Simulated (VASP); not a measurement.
Input of a VASP 6.6.1 run:

INCAR

```
SYSTEM = SiBiS
PREC     = Accurate       ! precision mode
ENCUT    = 600            ! plane-wave cutoff, eV
EDIFF    = 1E-6           ! SCF threshold, eV
ISMEAR   = 0              ! smearing method
SIGMA    = 0.1            ! smearing width, eV
LREAL    = .False.        ! projectors in reciprocal space
LASPH    = .True.         ! aspherical terms in the spheres
NELM     = 80             ! most SCF steps
ALGO     = Normal         ! electronic algorithm
ISIF     = 3              ! what is computed and relaxed
LWAVE    = .False.        ! write WAVECAR
LCHARG   = .False.        ! write CHGCAR
GGA      = PE             ! functional
IBRION   = 2              ! ionic algorithm
NSW      = 100            ! ionic steps
EDIFFG   = -0.01          ! ionic threshold
```

File KPOINTS:

```
Automatic mesh
0
Gamma
  14 14 8
  0 0 0
```

File POSCAR:

```
SiBiS
1.0
    3.3859234669      0.0000000000      0.0000000000
    0.0000000000      3.3859234669      0.0000000000
    0.0000000000      0.0000000000      5.9196150868
Si Bi S
1 1 1
Direct
    0.0000000000      0.0000000000      0.0000000000
    0.0000000000      0.0000000000      0.5000000000
    0.5000000000      0.5000000000      0.0000000000
```

Potentials or basis: VASP PAW PBE potentials, release 64 (Si, Bi_d, S).

Run with:

```console
$ cat potpaw_PBE.64/Si/POTCAR potpaw_PBE.64/Bi_d/POTCAR potpaw_PBE.64/S/POTCAR > POTCAR
$ mpirun -np 1 vasp_std > vasp.out
```

Problem. Predict the space group after relaxing (to 0.1 Å).

Solution. P4/mmm (No. 123).

Problem. What does it give for the relaxed cell?

Solution. a = 3.396 Å, b = 3.396 Å, c = 5.883 Å, α = 90.00°, β = 90.00°, γ = 90.00°.

The path:
```tsv
step	energy change (eV)	largest force (eV/Å)	pressure (GPa)	volume (Å³)
1	0.0000	0.0000	0.09	67.87
2	-0.0010	0.0000	-0.09	67.99
3	-0.0011	0.0000	-0.13	68.02
4	-0.0012	0.0000	0.01	67.84
```

Caveat: an odd number of electrons without spin polarisation forces a metal; a magnetic or distorted state may lie lower.

Timing: the PBE cell relaxation behind this (3 atoms in its input) took 3 min of wall time on one MPI rank of Intel Xeon 6975P-C (Granite Rapids). The host was shared with other jobs, which can slow a run.
